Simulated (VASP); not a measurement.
# MoSeS in VASP: single point with PBEsol+D4

Aim: the single point of MoSeS with PBEsol+D4.

Everything below comes from runs of VASP 6.6.1. Logs are shortened: lines on timing, memory, paths and dates and some standing lists are left out, and cuts for length are marked.

### 1 The cell of the first run

The cell holds a slab with vacuum, 3 atoms: a = 3.187 Å, b = 3.187 Å, c = 24.600 Å, α = 90.00°, β = 90.00°, γ = 120.00°.

### 2 Single point, PBEsol+D4

INCAR

```
SYSTEM = MoSeS
  PREC = Accurate
  ENCUT = 400
  EDIFF = 1E-6
  ISMEAR = 0
  SIGMA = 0.04
  LREAL = .FALSE.
  LASPH = .TRUE.
  NELM = 120
  ALGO = Normal
  ISIF = 2
  LWAVE = .FALSE.
  LCHARG = .TRUE.
  LDIPOL = .TRUE.
  IDIPOL = 3
  DIPOL = 0.5 0.5 0.373
  GGA = PS
  IVDW = 13
  LELF = .TRUE.
  LVHAR = .TRUE.
  LVACPOTAV = .TRUE.
  NBANDS = 20
  GGA_COMPAT = .FALSE.
  NELMDL = -8
```

KPOINTS

```
Automatic mesh
0
G
  12 12 1
  0 0 0
```

POSCAR

```
MoSeS
1.0
    3.1874515165      0.0000000000      0.0000000000
   -1.5937257583      2.7604139866      0.0000000000
    0.0000000000      0.0000000000     24.6000000000
S Mo Se
1 1 1
Direct
    0.6666666667      0.3333333333      0.3081217097
    0.3333333333      0.6666666667      0.3702246754
    0.6666666667      0.3333333333      0.4392519862
```

Potentials or basis: VASP PAW PBE potentials, release 64 (S, Mo_sv, Se).

Run with:

```sh
cat potpaw_PBE.64/S/POTCAR potpaw_PBE.64/Mo_sv/POTCAR potpaw_PBE.64/Se/POTCAR > POTCAR
mpirun -np 1 vasp_std > vasp.out
```

OUTCAR:

```text
SYSTEM = MoSeS
   PREC = Accurate
   ENCUT = 400
   EDIFF = 1E-6
   ISMEAR = 0
   LREAL = .FALSE.
   LASPH = .TRUE.
   NELM = 120
   ISIF = 2
   GGA = PS
   IVDW = 13
   NELMDL = -8

 ion  position               nearest neighbor table
   1  0.667  0.333  0.308-   2 2.39   2 2.39   2 2.39
   2  0.333  0.667  0.370-   1 2.39   1 2.39   1 2.39   3 2.50   3 2.50   3 2.50
   3  0.667  0.333  0.439-   2 2.50   2 2.50   2 2.50

  LATTYP: Found a hexagonal cell.
 ALAT       =     3.1874515165
 C/A-ratio  =     7.7177644500

  Lattice vectors:

 A1 = (   3.1874515165,   0.0000000000,   0.0000000000)
 A2 = (  -1.5937257583,   2.7604139866,   0.0000000000)
 A3 = (   0.0000000000,   0.0000000000,  24.6000000000)

Analysis of symmetry for initial positions (statically):
=====================================================================
 Subroutine PRICEL returns:
 Original cell was already a primitive cell.

 Routine SETGRP: Setting up the symmetry group for a
 hexagonal supercell.

 Subroutine GETGRP returns: Found  6 space group operations
 (whereof  6 operations were pure point group operations)
 out of a pool of 24 trial point group operations.

The static configuration has the point symmetry C_3v.

Analysis of symmetry for dynamics (positions and initial velocities):
=====================================================================
 Subroutine PRICEL returns:
 Original cell was already a primitive cell.

 Routine SETGRP: Setting up the symmetry group for a
 hexagonal supercell.

 Subroutine GETGRP returns: Found  6 space group operations
 (whereof  6 operations were pure point group operations)
 out of a pool of 24 trial point group operations.

The dynamic configuration has the point symmetry C_3v.

 Subroutine INISYM returns: Found  6 space group operations
 (whereof  6 operations are pure point group operations),
 and found     1 'primitive' translations

----------------------------------------------------------------------------------------

                                     Primitive cell

  volume of cell :     216.4477

  direct lattice vectors                    reciprocal lattice vectors
     3.187451516  0.000000000  0.000000000     0.313730262  0.181132251  0.000000000
    -1.593725758  2.760413987  0.000000000     0.000000000  0.362264503  0.000000000
     0.000000000  0.000000000 24.600000000     0.000000000  0.000000000  0.040650407

  length of vectors
     3.187451516  3.187451517 24.600000000     0.362264503  0.362264503  0.040650407

  position of ions in fractional coordinates (direct lattice)
     0.666666667  0.333333333  0.308121710
     0.333333333  0.666666667  0.370224675
     0.666666667  0.333333333  0.439251986

  ion indices of the primitive-cell ions
   primitive index   ion index
                 1           1
                 2           2
                 3           3

----------------------------------------------------------------------------------------

 KPOINTS: Automatic mesh

Automatic generation of k-mesh.
 Grid dimensions read from file:
 generate k-points for:   12   12    1

 Generating k-lattice:

  Cartesian coordinates                     Fractional coordinates (reciprocal lattice)
     0.026144189  0.015094354  0.000000000     0.083333333  0.000000000  0.000000000
     0.000000000  0.030188709  0.000000000     0.000000000  0.083333333  0.000000000
     0.000000000  0.000000000  0.040650407     0.000000000  0.000000000  1.000000000

  Length of vectors
     0.030188709  0.030188709  0.040650407

  Shift w.r.t. Gamma in fractional coordinates (k-lattice)
     0.000000000  0.000000000  0.000000000

 Subroutine IBZKPT returns following result:
 ===========================================

 Found     19 irreducible k-points:

 Following reciprocal coordinates:
            Coordinates               Weight
  0.000000  0.000000  0.000000      1.000000
  0.083333  0.000000  0.000000      6.000000
  0.166667 -0.000000  0.000000      6.000000
  0.250000  0.000000  0.000000      6.000000
  0.333333  0.000000  0.000000      6.000000
  0.416667  0.000000  0.000000      6.000000
[... 11 lines left out ...]
  0.333333  0.250000  0.000000     12.000000
  0.333333  0.333333  0.000000      2.000000
   k-points           NKPTS =     19   k-points in BZ     NKDIM =     19   number of bands    NBANDS=     20
   number of dos      NEDOS =    301   number of ions     NIONS =      3
   total plane-waves  NPLWV =  92160
   dimension x,y,z NGX =    24 NGY =   24 NGZ =  160
   dimension x,y,z NGXF=    48 NGYF=   48 NGZF=  320
   ions per type =               1   1   1
   NGX,Y,Z   is equivalent  to a cutoff of  12.52, 12.52, 10.81 a.u.
   NGXF,Y,Z  is equivalent  to a cutoff of  25.04, 25.04, 21.63 a.u.
 SYSTEM =  MoSeS
   PREC   = accura    normal or accurate (medium, high low for compatibility)
   ISTART =      0    job   : 0-new  1-cont  2-samecut
   ICHARG =      2    charge: 1-file 2-atom 10-const
   ISPIN  =      1    spin polarized calculation?
   LNONCOLLINEAR =      F non collinear calculations
   LSORBIT =      F    spin-orbit coupling
   LASPH  =      T    aspherical Exc in radial PAW
   ENCUT  =  400.0 eV  29.40 Ry    5.42 a.u.   5.20  5.20 40.12*2*pi/ulx,y,z
   NELM   =    120;   NELMIN=  2; NELMDL= -8     # of ELM steps
   EDIFF  = 0.1E-05   stopping-criterion for ELM
   LREAL  =      F    real-space projection
   EDIFFG = 0.1E-04   stopping-criterion for IOM
   NSW    =      0    number of steps for IOM
   IBRION =     -1    ionic relax: 0-MD 1-quasi-New 2-CG
   NFREE  =      0    steps in history (QN), initial steepest desc. (CG)
   ISIF   =      2    stress and relaxation
   ISYM   =      2    0-nonsym 1-usesym 2-fastsym
   POTIM  = 0.5000    time-step for ionic-motion
   TEBEG  =    0.0;   TEEND  =   0.0 temperature during run
   PSTRESS=    0.0 pullay stress
   NELECT =      26.0000    total number of electrons
   NUPDOWN=      -1.0000    fix difference up-down
   EMIN   =  10.00;   EMAX   =-10.00  energy-range for DOS
   EFERMI =   0.00;   METHOD = LEGACY
   ISMEAR =     0;   SIGMA  =   0.04  broadening in eV -4-tet -1-fermi 0-gaus
   EFERMI_NEDOS =   21; number of points for ismear=-14 and -15
   IALGO  =     38    algorithm
   IMIX   =      4    mixing-type and parameters
     AMIX     =   0.40;   BMIX     =  1.00
     AMIX_MAG =   1.60;   BMIX_MAG =  1.00
  volume/ion in A,a.u.               =      72.15       486.89
  Fermi-wavevector in a.u.,A,eV,Ry     =   0.807759  1.526443  8.877449  0.652474
  Thomas-Fermi vector in A             =   1.916438
   LORBIT       =      0    0 simple, 1 ext, 2 COOP (PROOUT), +10 PAW based schemes
   GGA     = PS    functional components
   LHFCALC =     F    Hartree Fock is set to
   AEXX    =    0.0000 exact exchange contribution
   IVDW    =    13    specifies the selected vdW correction
   LEPSILON=     F    determine dielectric tensor
   LRPA    =     F    only Hartree local field effects (RPA)
 non-spin polarized calculation
 Gauss-broadening in eV      SIGMA  =   0.04
  energy-cutoff  :      400.00
  volume of cell :      216.45
 maximum number of plane-waves:      3961
 NGX is ok and might be reduce to    24
   NGX = 11   NGY = 11   NGZ = 81

 dipolmoment           0.000000      0.000000      0.000020 electrons x Angstroem

 number of electron      25.9999998 magnetization

 dipolmoment           0.000000      0.000000     -0.034251 electrons x Angstroem

 Free energy of the ion-electron system (eV)
  ---------------------------------------------------
  ext. energy  EPLUGINS =         0.00000000
  ---------------------------------------------------
  free energy    TOTEN  =       -22.47711166 eV

  energy without entropy =      -22.47711166  energy(sigma->0) =      -22.47711166

 E-fermi :  -2.3293     XC(G=0):  -3.2460

 val. band max:       -2.5080605893   @ k =   0.3333   0.3333   0.0000
 cond. band min:      -0.7640116095   @ k =   0.1667   0.1667   0.0000
 fundamental gap:      1.7440489798
 Fermi energy:        -2.3292608597

 k-point     1 :       0.0000    0.0000    0.0000
  band No.  band energies     occupation
      1     -63.1516      2.00000
      2     -37.3825      2.00000
      3     -37.1219      2.00000
      4     -37.1219      2.00000
      5     -16.9379      2.00000
      6     -15.5560      2.00000
[... 12 lines left out ...]
     19       3.1422      0.00000
     20       3.1531      0.00000

 k-point     2 :       0.0833    0.0000    0.0000
  band No.  band energies     occupation
      1     -63.1491      2.00000
      2     -37.3773      2.00000
      3     -37.1474      2.00000
      4     -37.1276      2.00000
      5     -16.8314      2.00000
      6     -15.5032      2.00000
[... 12 lines left out ...]
     19       3.2910      0.00000
     20       3.3232      0.00000

 k-point     3 :       0.1667   -0.0000    0.0000
  band No.  band energies     occupation
      1     -63.1423      2.00000
      2     -37.3630      2.00000
      3     -37.2172      2.00000
      4     -37.1435      2.00000
      5     -16.5263      2.00000
      6     -15.3529      2.00000
[... 12 lines left out ...]
     19       3.6955      0.00000
     20       3.7394      0.00000

 k-point     4 :       0.2500    0.0000    0.0000
  band No.  band energies     occupation
      1     -63.1329      2.00000
      2     -37.3434      2.00000
      3     -37.3112      2.00000
      4     -37.1651      2.00000
      5     -16.0685      2.00000
      6     -15.1305      2.00000
[... 314 lines left out ...]
 k-point    18 :       0.3333    0.2500    0.0000
  band No.  band energies     occupation
      1     -63.1105      2.00000
      2     -37.4311      2.00000
      3     -37.3164      2.00000
      4     -37.2970      2.00000
      5     -14.7186      2.00000
      6     -14.4433      2.00000
[... 12 lines left out ...]
     19       5.4703      0.00000
     20       6.5790      0.00000

 k-point    19 :       0.3333    0.3333    0.0000
  band No.  band energies     occupation
      1     -63.1093      2.00000
      2     -37.4032      2.00000
      3     -37.3597      2.00000
      4     -37.2945      2.00000
      5     -14.6347      2.00000
      6     -14.3878      2.00000
[... 12 lines left out ...]
     19       4.6826      0.00000
     20       6.9539      0.00000

------------------------ aborting loop because EDIFF is reached ----------------------------------------

  DFT-D4 for vdW energy calculation

  Edisp (eV):   -0.54092

  FORCE on cell =-STRESS in cart. coord.  units (eV):
  Direction    XX          YY          ZZ          XY          YZ          ZX
  --------------------------------------------------------------------------------------
  -------------------------------------------------------------------------------------
  Total      -0.07291    -0.07291     0.04088     0.00000    -0.00000     0.00000
  in kB      -0.53968    -0.53968     0.30262     0.00000    -0.00000     0.00000
  external pressure =       -0.26 kB  Pullay stress =        0.00 kB

 VOLUME and BASIS-vectors are now :
 -----------------------------------------------------------------------------
  energy-cutoff  :      400.00
  volume of cell :      216.45
      direct lattice vectors                 reciprocal lattice vectors
     3.187451516  0.000000000  0.000000000     0.313730262  0.181132251  0.000000000
    -1.593725758  2.760413987  0.000000000     0.000000000  0.362264503  0.000000000
     0.000000000  0.000000000 24.600000000     0.000000000  0.000000000  0.040650407

 POSITION                                       TOTAL-FORCE (eV/Angst)
 -----------------------------------------------------------------------------------
      1.59373      0.92014      7.57979         0.000000      0.000000     -0.000217
     -0.00000      1.84028      9.10753        -0.000000      0.000000     -0.085841
      1.59373      0.92014     10.80560         0.000000     -0.000000      0.086058
 -----------------------------------------------------------------------------------
    total drift:                                0.000000     -0.000000      0.000152

  FREE ENERGIE OF THE ION-ELECTRON SYSTEM (eV)
  ---------------------------------------------------
  free  energy   TOTEN  =       -23.0180326066 eV

  energy  without entropy=      -23.0180326066  energy(sigma->0) =      -23.01803261

 vacuum level on the upper side and lower side of the slab         2.793         3.498
```

It took 1.7 min on 1 thread of Intel Xeon Platinum 8375C at 2.90GHz (Ice Lake), shared host; peak memory 0.29 GiB.

Results:

| Property | Result |
| --- | --- |
| Free energy | -23.0180 eV |
| Largest force | 0.086 eV/Å |
| Band gap on the k mesh | 1.74 eV (least direct gap 1.76 eV) |
| Dispersion energy per atom | -0.180 eV |

Forces in eV/Å, atoms in the order of the input:
```
S    0.000  0.000  0.000
Mo   0.000  0.000 -0.086
Se   0.000  0.000  0.086
```

Levels at points of the mesh, in eV from the valence-band top:
```csv
k point,band 9,band 10,band 11,band 12,band 13,band 14,band 15,band 16,band 17,band 18
"(0.00, 0.00, 0.00)",-2.45,-2.04,-1.14,-1.14,-0.13,2.99,2.99,3.38,3.38,4.87
"(0.50, 0.00, 0.00)",-4.02,-3.01,-1.97,-0.66,-0.63,2.29,2.68,3.82,4.40,5.92
```

Caveat: the PAW data sets were made with another functional, which shifts forces and pressure a little.
